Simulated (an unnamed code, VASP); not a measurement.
**C: VASP beside the unnamed code**

```xyz
2
Lattice="-0.0178 1.7745 1.7745 1.7745 -0.0178 1.7745 1.7745 1.7745 -0.0178" Properties=species:S:1:pos:R:3 pbc="T T T"
C     1.7656    1.7656    1.7656
C     2.6483    2.6483    2.6483
```

Change from the starting cell: equal xy, yz and zx shear strains of -1 %.

Alike in both runs: task single point; functional PBE; k mesh 20 × 20 × 20; occupations fermi-dirac, width 0.08 eV; no spin polarisation.

```csv
,VASP,unnamed code
version,VASP 6.6.1,unnamed code
potentials or method,"VASP PAW PBE potentials, release 64 (C), cutoff 520 eV","all-electron LAPW, scalar-relativistic"
```

```tsv
	VASP	unnamed code	unnamed code less VASP
gap on the k mesh at the Fermi level (eV)	4.12	4.13	+0.008
pressure (GPa)	2.6	1.9	-0.70
traceless stress, the component that is largest in VASP (GPa)	5.77	5.74	-0.031
rms of the force components (eV/Å)	0.040	0.037	-0.0028
```

Atom by atom the forces differ by 0.003 eV/Å (rms over components). The unnamed code ran all-electron here, and VASP with PAW potentials.

Cost of the runs:

|  | VASP | unnamed code |
| --- | --- | --- |
| wall time | not given | 25 s |
| run on | 1 core | 1 thread |
| processor | Intel Xeon Platinum 8488C (Sapphire Rapids) | Intel Xeon 6975P-C (Granite Rapids) |
| launch command | `mpirun -np 1 vasp_std > vasp.out` | `dft run input.yaml --threads 1 --pin off --max-ram 3072MiB --backend cpu --events-out ev --progress --plain --runs-dir out` |

Each time is that of a single run on a shared host, so it is rough. A run may also have computed things that aren't shown. The unnamed code was a development build. These times show the scale of the cost.
